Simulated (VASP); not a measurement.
Set up this calculation in VASP 6.6.1, as the native input.

| Property | Result |
| --- | --- |
| Task | single point |
| Functional | PBE |
| Dispersion | D3(BJ) |
| Potentials or basis | VASP PAW PBE potentials, release 64 (Li_sv, Re) |
| Cutoff | 750 eV |
| k mesh | 6 × 6 × 6 |
| Occupations | gaussian, width 0.1 eV |
| Spin | no spin polarisation |
| Dipole correction | no |
| Further INCAR settings | ALGO = Normal; EDIFF = 1e-06; NBANDS = 20 |

The structure of LiRe3 lies in POSCAR:

```
LiRe3
1.0
    0.0000000000      3.0170826868      3.0170826868
    3.0170826868      0.0000000000      3.0170826868
    3.0170826868      3.0170826868      0.0000000000
Li Re
1 3
Direct
    0.0000000000      0.0000000000      0.0000000000
    0.5000000000      0.5000000000      0.5000000000
    0.2500000000      0.2500000000      0.2500000000
    0.7500000000      0.7500000000      0.7500000000
```

One way to write it, as run:

INCAR

```
SYSTEM = LiRe3
PREC     = Accurate       ! precision mode
ENCUT    = 750            ! plane-wave cutoff, eV
EDIFF    = 1E-6           ! SCF threshold, eV
ISMEAR   = 0              ! smearing method
SIGMA    = 0.1            ! smearing width, eV
LREAL    = .False.        ! projectors in reciprocal space
LASPH    = .True.         ! aspherical terms in the spheres
NELM     = 120            ! most SCF steps
ALGO     = Normal         ! electronic algorithm
ISIF     = 2              ! what is computed and relaxed
LWAVE    = .False.        ! write WAVECAR
LCHARG   = .True.         ! write CHGCAR
GGA      = PE             ! functional
IVDW     = 12             ! dispersion correction
LELF     = .True.         ! ELF
LVHAR    = .True.       
NBANDS   = 20             ! bands
GGA_COMPAT= .False.
```

KPOINTS

```
regular mesh
0
Gamma
  6 6 6
  0 0 0
```

Potentials or basis: VASP PAW PBE potentials, release 64 (Li_sv, Re).

Command:

```console
$ cat potpaw_PBE.64/Li_sv/POTCAR potpaw_PBE.64/Re/POTCAR > POTCAR
$ mpirun -np 1 vasp_std > vasp.out
```

Results of the run:

- Pressure: -0.8 GPa
- Band gap on the k mesh: zero (bands 12 and 13 overlap by 2.72 eV)
- Dispersion energy per atom: -0.557 eV

Caveat: spin-orbit coupling is left out, which moves the levels of the heavy elements.

Run time: 70 s on 1 thread of Intel Xeon 8259CL (shared host), peak memory 0.26 GiB.
